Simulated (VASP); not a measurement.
# Hf: single point with B3LYP

The system is Hf.

```
Hf
1.0
    -1.78084    1.78084    1.78084
     1.78084   -1.78084    1.78084
     1.78084    1.78084   -1.78084
Hf
1
Direct
  0.00000 0.00000 0.00000
```

This isn't the form of Hf at room conditions, which is hcp.

| Item | Value |
| --- | --- |
| Program | VASP 6.6.1 |
| Task | single point |
| Functional | B3LYP |
| Potentials or basis | VASP PAW PBE potentials, release 64 (Hf_pv) |
| Cutoff | 520 eV |
| k mesh | 5 × 5 × 5 |
| Occupations | fermi-dirac, width 0.05 eV |
| Spin | no spin polarisation |

| Property | Result |
| --- | --- |
| Pressure | -1.2 GPa |
| Band gap on the k mesh | zero (bands 5 and 6 overlap by 3.37 eV) |

Levels at points of the mesh, in eV from the Fermi level:
```
           k point  band 1  band 2  band 3  band 4  band 5  band 6  band 7  band 8  band 9  band 10
(0.00, 0.00, 0.00)  -32.07  -32.07  -32.07   -8.11    2.13    2.13    2.13    4.96    4.96    14.33
```

Wall time 3.9 min on 1 thread of AMD EPYC 7R13 Processor (Zen 3), on a shared host, peak memory 0.12 GiB.

Caveat: the k points lie up to 0.50 Å⁻¹ apart, too coarse for converged energies and pressures of a metal; the PAW data sets were made with another functional, which shifts forces and pressure a little; spin-orbit coupling is left out, which moves the levels of the heavy elements.
